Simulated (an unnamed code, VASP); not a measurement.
# One calculation of TiAl3H, two programs

The input INCAR:

```
PREC = Accurate
ENCUT = 520
EDIFF = 1E-6
ISMEAR = 0
SIGMA = 0.1
LREAL = False
LASPH = True
NELM = 80
ALGO = Normal
ISIF = 2
LWAVE = False
LCHARG = False
LDIPOL = True
IDIPOL = 3
DIPOL = 0.5 0.5 0.305
NBANDS = 33
```

KPOINTS

```
Automatic mesh
0
Gamma
  6 6 1
```

The input POSCAR:

```
TiAl3H
1.0
    5.0133158832      0.0000000000      0.0000000000
    2.1650041019      4.5217356605      0.0000000000
    0.0000000000      0.0000000000     22.0677223531
Al Ti H
6 2 2
Direct
    0.5000000000      0.0000000000      0.1812602105
    0.0000000000      0.5000000000      0.1812602105
    0.0000000000      0.0000000000      0.2418017965
    0.0000000000      0.5000000000      0.3061179612
    0.5000000000      0.0000000000      0.3061179612
    0.5000000000      0.5000000000      0.3655892631
    0.5000000000      0.5000000000      0.2418017965
    0.0000000000      0.0000000000      0.3624433202
    0.0000000000     -0.0916559041      0.4294834873
    0.0000000000      0.0916559041      0.4294834873
```

Input for the unnamed code:

```yaml
crystal:
  lattice:
    - [5.0133158832, 0.0, 0.0]
    - [2.1650041019, 4.5217356605, 0.0]
    - [0.0, 0.0, 22.0677223531]
  atoms:
    - { symbol: Al, position: [0.5, 0.0, 0.1812602105] }
    - { symbol: Al, position: [0.0, 0.5, 0.1812602105] }
    - { symbol: Ti, position: [0.5, 0.5, 0.2418017965] }
    - { symbol: Al, position: [0.0, 0.0, 0.2418017965] }
    - { symbol: Al, position: [0.0, 0.5, 0.3061179612] }
    - { symbol: Al, position: [0.5, 0.0, 0.3061179612] }
    - { symbol: Ti, position: [0.0, 0.0, 0.3624433202] }
    - { symbol: Al, position: [0.5, 0.5, 0.3655892631] }
    - { symbol: H, position: [0.0, -0.0916559041, 0.4294834873] }
    - { symbol: H, position: [0.0, 0.0916559041, 0.4294834873] }
basis:
  ecutwfc: 420
kpoints:
  mp_grid: { grid: [6, 6, 1] }
hamiltonian:
  xc: lda
  pseudopotentials: { kind: paw, paw: { folder: soft_1 } }
scf:
  occupations: { method: gaussian, width: 0.1 }
output:
  forces: true
  eigenvalues: true
efield:
  axis: 3
  dipole_correction: true
  ramp_width: 0.04
```

Alike in both runs: task single point; functional LDA; k mesh 6 × 6 × 1; occupations gaussian, width 0.1 eV; no spin polarisation.

|  | VASP | unnamed code |
| --- | --- | --- |
| version | VASP 6.6.1 | unnamed code |
| potentials or method | VASP PAW LDA potentials, release 64 (Al, Ti_sv, H) | scalar-relativistic, plane waves, PAW |
| plane-wave cutoff (eV) | 520 | 420 |
| valence electrons in the cell | 44 | 44 |

```csv
,VASP,unnamed code,unnamed code less VASP
gap on the k mesh at the Fermi level (eV),none,none,-
rms of the force components (eV/Å),1.410,1.400,-0.0094
```

The unnamed code warns that its potentials were made for another functional, while VASP's fit it. LDA's correlation is that of Perdew and Zunger in VASP and of Perdew and Wang (1992) in the unnamed code. A gap of «none» marks a metal or a gap that the smearing closes.

Cost of the runs:

|  | unnamed code | VASP |
| --- | --- | --- |
| wall time | 36 s | not given |
| run on | 1 thread | 1 core |
| processor | Arm Neoverse V1 | Intel Xeon 6975P-C (Granite Rapids) |
| launch command | `dft run input.yaml --threads 1 --pin off --max-ram 3072MiB --backend cpu --events-out ev --progress --plain --runs-dir out` | `mpirun -np 1 vasp_std > vasp.out` |

Each time is that of a single run on a shared host, so it is rough. A time includes anything else that the run computed. The unnamed code was a development build. These times show the scale of the cost.
